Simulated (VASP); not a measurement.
# Mn3Sn (P6_3/mmc) in VASP: single point with PBE

Aim: the single point of Mn3Sn with PBE.

Program: VASP 6.6.1. These are calculated values, not measurements. Logs are shortened: lines on timing, memory, paths and dates and some standing lists are left out, and cuts for length are marked.

**1. The cell of the first run**

Symmetry: P6_3/mmc, No. 194, hexagonal system. The conventional cell has a = 5.670 Å, b = 5.670 Å, c = 4.530 Å, α = 90.00°, β = 90.00°, γ = 120.00°. Within 3.7 Å of Mn (site symmetry mm2) lie 4 Sn at 2.79 to 2.84 Å and 8 Mn at 2.80 to 2.84 Å. Sn (site symmetry -6m2) has 12 Mn at 2.79 to 2.84 Å within 3.7 Å.

**2. Single point, PBE**

The input, INCAR:

```
SYSTEM = Mn3Sn
ALGO = Normal ; EDIFF = 1E-7
ENCUT = 520 ; GGA = PE
ISIF = 2 ; ISMEAR = -1
LASPH = .True. ; LCHARG = .True.
LELF = .True. ; LREAL = .False.
LVHAR = .True. ; LWAVE = .False.
NBANDS = 63 ; NELM = 100
PREC = Accurate ; SIGMA = 0.05
```

The input, KPOINTS:

```
k-points
0
Gamma
  7 7 8
  0 0 0
```

The input, POSCAR:

```
Mn3Sn
1.0
    5.6700000000      0.0000000000      0.0000000000
   -2.8350000000      4.9103640400      0.0000000000
    0.0000000000      0.0000000000      4.5300000000
Mn Sn
6 2
Direct
    0.8330000000      0.6660000000      0.2500000000
    0.1670000000      0.8330000000      0.7500000000
    0.3340000000      0.1670000000      0.2500000000
    0.1670000000      0.3340000000      0.7500000000
    0.8330000000      0.1670000000      0.2500000000
    0.6660000000      0.8330000000      0.7500000000
    0.3333333300      0.6666666700      0.2500000000
    0.6666666700      0.3333333300      0.7500000000
```

Potentials or basis: VASP PAW PBE potentials, release 64 (Mn_pv, Sn_d).

Launch:

```sh
$ cat potpaw_PBE.64/Mn_pv/POTCAR potpaw_PBE.64/Sn_d/POTCAR > POTCAR
$ mpirun -np 1 vasp_std > vasp.out
```

OUTCAR:

```text
SYSTEM = Mn3Sn
   EDIFF = 1E-7
   ENCUT = 520
   GGA = PE
   ISIF = 2
   ISMEAR = -1
   LASPH = .True.
   LREAL = .False.
   NELM = 100
   PREC = Accurate

 ion  position               nearest neighbor table
   1  0.833  0.666  0.250-   8 2.79   8 2.79   2 2.80   2 2.80   6 2.80   6 2.80   5 2.83   3 2.83
                             7 2.84   7 2.84   5 2.84   3 2.84
   2  0.167  0.833  0.750-   7 2.79   7 2.79   1 2.80   1 2.80   3 2.80   3 2.80   6 2.83   4 2.83
                             8 2.84   8 2.84   6 2.84   4 2.84
   3  0.334  0.167  0.250-   8 2.79   8 2.79   4 2.80   4 2.80   2 2.80   2 2.80   5 2.83   1 2.83
                             7 2.84   7 2.84   5 2.84   1 2.84
   4  0.167  0.334  0.750-   7 2.79   7 2.79   3 2.80   3 2.80   5 2.80   5 2.80   2 2.83   6 2.83
                             8 2.84   8 2.84   2 2.84   6 2.84
   5  0.833  0.167  0.250-   8 2.79   8 2.79   4 2.80   4 2.80   6 2.80   6 2.80   3 2.83   1 2.83
                             7 2.84   7 2.84   3 2.84   1 2.84
   6  0.666  0.833  0.750-   7 2.79   7 2.79   1 2.80   1 2.80   5 2.80   5 2.80   2 2.83   4 2.83
                             8 2.84   8 2.84   2 2.84   4 2.84
   7  0.333  0.667  0.250-   2 2.79   2 2.79   6 2.79   6 2.79   4 2.79   4 2.79   1 2.84   3 2.84
                             5 2.84   5 2.84   1 2.84   3 2.84
   8  0.667  0.333  0.750-   5 2.79   5 2.79   3 2.79   3 2.79   1 2.79   1 2.79   4 2.84   6 2.84
                             2 2.84   2 2.84   4 2.84   6 2.84

  LATTYP: Found a hexagonal cell.
 ALAT       =     5.6700000000
 C/A-ratio  =     0.7989417989

  Lattice vectors:

 A1 = (   5.6700000000,   0.0000000000,   0.0000000000)
 A2 = (  -2.8350000000,   4.9103640400,   0.0000000000)
 A3 = (   0.0000000000,   0.0000000000,   4.5300000000)

Analysis of symmetry for initial positions (statically):
=====================================================================
 Subroutine PRICEL returns:
 Original cell was already a primitive cell.

 Routine SETGRP: Setting up the symmetry group for a
 hexagonal supercell.

 Subroutine GETGRP returns: Found 24 space group operations
 (whereof 12 operations were pure point group operations)
 out of a pool of 24 trial point group operations.

The static configuration has the point symmetry D_3d.
 The point group associated with its full space group is D_6h.

Analysis of symmetry for dynamics (positions and initial velocities):
=====================================================================
 Subroutine PRICEL returns:
 Original cell was already a primitive cell.

 Routine SETGRP: Setting up the symmetry group for a
 hexagonal supercell.

 Subroutine GETGRP returns: Found 24 space group operations
 (whereof 12 operations were pure point group operations)
 out of a pool of 24 trial point group operations.

The dynamic configuration has the point symmetry D_3d.
 The point group associated with its full space group is D_6h.

 Subroutine INISYM returns: Found 24 space group operations
 (whereof 12 operations are pure point group operations),
 and found     1 'primitive' translations

----------------------------------------------------------------------------------------

                                     Primitive cell

  volume of cell :     126.1232

  direct lattice vectors                    reciprocal lattice vectors
     5.670000000  0.000000000  0.000000000     0.176366843  0.101825444  0.000000000
    -2.835000000  4.910364040  0.000000000     0.000000000  0.203650889  0.000000000
     0.000000000  0.000000000  4.530000000     0.000000000  0.000000000  0.220750552

  length of vectors
     5.670000000  5.670000000  4.530000000     0.203650889  0.203650889  0.220750552

  position of ions in fractional coordinates (direct lattice)
     0.833000000  0.666000000  0.250000000
     0.167000000  0.833000000  0.750000000
     0.334000000  0.167000000  0.250000000
     0.167000000  0.334000000  0.750000000
     0.833000000  0.167000000  0.250000000
     0.666000000  0.833000000  0.750000000
     0.333333330  0.666666670  0.250000000
     0.666666670  0.333333330  0.750000000

  ion indices of the primitive-cell ions
   primitive index   ion index
                 1           1
                 2           2
                 3           3
                 4           4
                 5           5
                 6           6
                 7           7
                 8           8

----------------------------------------------------------------------------------------

 KPOINTS: k-points

Automatic generation of k-mesh.
 Grid dimensions read from file:
 generate k-points for:    7    7    8

 Generating k-lattice:

  Cartesian coordinates                     Fractional coordinates (reciprocal lattice)
     0.025195263  0.014546492  0.000000000     0.142857143  0.000000000  0.000000000
     0.000000000  0.029092984  0.000000000     0.000000000  0.142857143  0.000000000
     0.000000000  0.000000000  0.027593819     0.000000000  0.000000000  0.125000000

  Length of vectors
     0.029092984  0.029092984  0.027593819

  Shift w.r.t. Gamma in fractional coordinates (k-lattice)
     0.000000000  0.000000000  0.000000000

 Subroutine IBZKPT returns following result:
 ===========================================

 Found     40 irreducible k-points:

 Following reciprocal coordinates:
            Coordinates               Weight
  0.000000  0.000000  0.000000      1.000000
  0.142857  0.000000  0.000000      6.000000
  0.285714  0.000000  0.000000      6.000000
  0.428571  0.000000  0.000000      6.000000
  0.142857  0.142857  0.000000      6.000000
  0.285714  0.142857  0.000000     12.000000
[... 16 lines left out ...]
  0.428571  0.142857  0.250000     12.000000
  0.285714  0.285714  0.250000     12.000000
 [... further k-points ...]
   k-points           NKPTS =     40   k-points in BZ     NKDIM =     40   number of bands    NBANDS=     63
   number of dos      NEDOS =    301   number of ions     NIONS =      8
   total plane-waves  NPLWV =  63504
   dimension x,y,z NGX =    42 NGY =   42 NGZ =   36
   dimension x,y,z NGXF=    84 NGYF=   84 NGZF=   72
   ions per type =               6   2
   NGX,Y,Z   is equivalent  to a cutoff of  12.31, 12.31, 13.21 a.u.
   NGXF,Y,Z  is equivalent  to a cutoff of  24.63, 24.63, 26.42 a.u.
 SYSTEM =  Mn3Sn
   PREC   = accura    normal or accurate (medium, high low for compatibility)
   ISTART =      0    job   : 0-new  1-cont  2-samecut
   ICHARG =      2    charge: 1-file 2-atom 10-const
   ISPIN  =      1    spin polarized calculation?
   LNONCOLLINEAR =      F non collinear calculations
   LSORBIT =      F    spin-orbit coupling
   LASPH  =      T    aspherical Exc in radial PAW
   ENCUT  =  520.0 eV  38.22 Ry    6.18 a.u.  10.54 10.54  8.42*2*pi/ulx,y,z
   NELM   =    100;   NELMIN=  2; NELMDL= -5     # of ELM steps
   EDIFF  = 0.1E-06   stopping-criterion for ELM
   LREAL  =      F    real-space projection
   EDIFFG = 0.1E-05   stopping-criterion for IOM
   NSW    =      0    number of steps for IOM
   IBRION =     -1    ionic relax: 0-MD 1-quasi-New 2-CG
   NFREE  =      0    steps in history (QN), initial steepest desc. (CG)
   ISIF   =      2    stress and relaxation
   ISYM   =      2    0-nonsym 1-usesym 2-fastsym
   POTIM  = 0.5000    time-step for ionic-motion
   TEBEG  =    0.0;   TEEND  =   0.0 temperature during run
   PSTRESS=    0.0 pullay stress
   NELECT =     106.0000    total number of electrons
   NUPDOWN=      -1.0000    fix difference up-down
   EMIN   =  10.00;   EMAX   =-10.00  energy-range for DOS
   EFERMI =   0.00;   METHOD = LEGACY
   ISMEAR =    -1;   SIGMA  =   0.05  broadening in eV -4-tet -1-fermi 0-gaus
   EFERMI_NEDOS =   21; number of points for ismear=-14 and -15
   IALGO  =     38    algorithm
   IMIX   =      4    mixing-type and parameters
     AMIX     =   0.40;   BMIX     =  1.00
     AMIX_MAG =   1.60;   BMIX_MAG =  1.00
  volume/ion in A,a.u.               =      15.77       106.39
  Fermi-wavevector in a.u.,A,eV,Ry     =   1.544941  2.919515 32.474952  2.386842
  Thomas-Fermi vector in A             =   2.650390
   LORBIT       =      0    0 simple, 1 ext, 2 COOP (PROOUT), +10 PAW based schemes
   GGA     = PE    functional components
   LHFCALC =     F    Hartree Fock is set to
   AEXX    =    0.0000 exact exchange contribution
   IVDW    =     0    specifies the selected vdW correction
   LEPSILON=     F    determine dielectric tensor
   LRPA    =     F    only Hartree local field effects (RPA)
 non-spin polarized calculation
  energy-cutoff  :      520.00
  volume of cell :      126.12
 maximum number of plane-waves:      3427
 NGX is ok and might be reduce to    42
   NGX = 21   NGY = 21   NGZ = 17

 number of electron     106.0000137 magnetization

 Free energy of the ion-electron system (eV)
  ---------------------------------------------------
  ext. energy  EPLUGINS =         0.00000000
  ---------------------------------------------------
  free energy    TOTEN  =       -56.59797579 eV

  energy without entropy =      -56.40444792  energy(sigma->0) =      -56.50121185

 E-fermi :   8.5803     XC(G=0): -12.1906

 val. band max:        8.5795412989   @ k =   0.2857   0.0000   0.2500
 cond. band min:       8.5804114635   @ k =   0.2857   0.1429   0.1250
 fundamental gap:      0.0008701647
 Fermi energy:         8.5803330754

 k-point     1 :       0.0000    0.0000    0.0000
  band No.  band energies     occupation
      1     -39.3438      2.00000
      2     -39.3289      2.00000
      3     -39.2955      2.00000
      4     -39.2916      2.00000
      5     -39.2916      2.00000
      6     -39.2730      2.00000
[... 55 lines left out ...]
     62       9.6013      0.00000
     63       9.9671      0.00000

 k-point     2 :       0.1429    0.0000    0.0000
  band No.  band energies     occupation
      1     -39.3426      2.00000
      2     -39.3235      2.00000
      3     -39.2929      2.00000
      4     -39.2917      2.00000
      5     -39.2911      2.00000
      6     -39.2732      2.00000
[... 1507 lines left out ...]
     62       9.6900      0.00000
     63      10.0555      0.00000

 [... further k-points ...]

------------------------ aborting loop because EDIFF is reached ----------------------------------------

  FORCE on cell =-STRESS in cart. coord.  units (eV):
  Direction    XX          YY          ZZ          XY          YZ          ZX
  --------------------------------------------------------------------------------------
  -------------------------------------------------------------------------------------
  Total      -19.4387861    -19.4387861    -17.7264225      0.0000000      0.0000000      0.0000000
  in kB     -246.9362057   -246.9362058   -225.1835845      0.0000000      0.0000000      0.0000000
  external PRESSURE =    -239.6853320 kB  Pullay stress =       0.0000000 kB

 VOLUME and BASIS-vectors are now :
 -----------------------------------------------------------------------------
  energy-cutoff  :      520.00
  volume of cell :      126.12
      direct lattice vectors                 reciprocal lattice vectors
     5.670000000  0.000000000  0.000000000     0.176366843  0.101825444  0.000000000
    -2.835000000  4.910364040  0.000000000     0.000000000  0.203650889  0.000000000
     0.000000000  0.000000000  4.530000000     0.000000000  0.000000000  0.220750552

 POSITION                                       TOTAL-FORCE (eV/Angst)
 -----------------------------------------------------------------------------------
      2.83500      3.27030      1.13250         0.000000      0.555800      0.000000
     -1.41466      4.09033      3.39750        -0.481337      0.277900      0.000000
      1.42034      0.82003      1.13250        -0.481337     -0.277900     -0.000000
      0.00000      1.64006      3.39750        -0.000000     -0.555800     -0.000000
      4.24966      0.82003      1.13250         0.481337     -0.277900     -0.000000
      1.41466      4.09033      3.39750         0.481337      0.277900      0.000000
     -0.00000      3.27358      1.13250         0.000000      0.000000      0.000000
      2.83500      1.63679      3.39750        -0.000000      0.000000      0.000000
 -----------------------------------------------------------------------------------
    total drift:                               -0.000023      0.000013      0.000000

  FREE ENERGIE OF THE ION-ELECTRON SYSTEM (eV)
  ---------------------------------------------------
  free  energy   TOTEN  =       -56.5979757929 eV

  energy  without entropy=      -56.4044479167  energy(sigma->0) =      -56.50121185
```

Wall time 5.3 min (1 thread of Intel Xeon Platinum 8375C at 2.90GHz (Ice Lake), shared host); peak memory 0.39 GiB.

What came out:

```
Free energy            : -56.5980 eV
Pressure               : -24.0 GPa
Largest force          : 0.556 eV/Å
Band gap on the k mesh : zero (bands 53 and 54 overlap by 0.24 eV)
```

Forces in eV/Å, atoms in the order of the input:
```
Mn   0.000  0.556  0.000
Mn  -0.481  0.278  0.000
Mn  -0.481 -0.278  0.000
Mn   0.000 -0.556  0.000
Mn   0.481 -0.278  0.000
Mn   0.481  0.278  0.000
Sn   0.000  0.000  0.000
Sn   0.000  0.000  0.000
```

Stress tensor (GPa, compression positive):
```
-24.69   0.00   0.00
  0.00 -24.69   0.00
  0.00   0.00 -22.52
```

Levels at points of the mesh, in eV from the Fermi level:
```
           k point  band 51  band 52  band 53  band 54  band 55  band 56
(0.00, 0.00, 0.00)    -0.05     0.05     0.05     0.25     0.25     0.28
(0.00, 0.00, 0.50)    -0.21    -0.21    -0.13    -0.13     0.30     0.30
```

Caveat: the cell stands under tension; spin-orbit coupling is left out, which moves the levels of the heavy elements; the run has no spin polarisation.
